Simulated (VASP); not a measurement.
Wanted: the native input for a VASP 6.6.1 run.

```yaml
Task: single point
Functional: PBE
Potentials_or_basis: VASP PAW PBE potentials, release 64 (Co, Si)
Cutoff: 520 eV
k_mesh: 11 × 11 × 6
Occupations: fermi-dirac, width 0.05 eV
Spin: no spin polarisation
Dipole_correction: no
Further_INCAR_settings: ALGO = Normal; EDIFF = 1e-06; NBANDS = 21
```

The structure of CoSi (NiAs type) lies in POSCAR:

```
CoSi
1.0
    3.2902073837      0.0000000000      0.0000000000
   -1.6451036919      2.8494031780      0.0000000000
    0.0000000000      0.0000000000      4.9544436941
Co Si
2 2
Direct
    0.0000000000      0.0000000000      0.0000000000
    0.0000000000      0.0000000000      0.5000000000
    0.3333333333      0.6666666667      0.2500000000
    0.6666666667      0.3333333333      0.7500000000
```

One way to write it, as run:

INCAR

```
PREC = Accurate ; ENCUT = 520
EDIFF = 1E-6 ; ISMEAR = -1
SIGMA = 0.05 ; LREAL = False
LASPH = True ; NELM = 80
ALGO = Normal ; ISIF = 2
LWAVE = False ; LCHARG = False
GGA = PE ; NBANDS = 21
```

KPOINTS

```
regular mesh
0
Gamma
  11 11 6
```

Potentials or basis: VASP PAW PBE potentials, release 64 (Co, Si).

The run is started by

```console
$ cat potpaw_PBE.64/Co/POTCAR potpaw_PBE.64/Si/POTCAR > POTCAR
$ mpirun -np 1 vasp_std > vasp.out
```

Results of the run:

- Pressure: 13.7 GPa
- Band gap on the k mesh: zero (bands 13 and 14 overlap by 3.48 eV)

Caveat: the cell stands under pressure; the run has no spin polarisation.

It took 68 s on 1 thread of Intel Xeon 8259CL (shared host), peak memory 0.19 GiB.
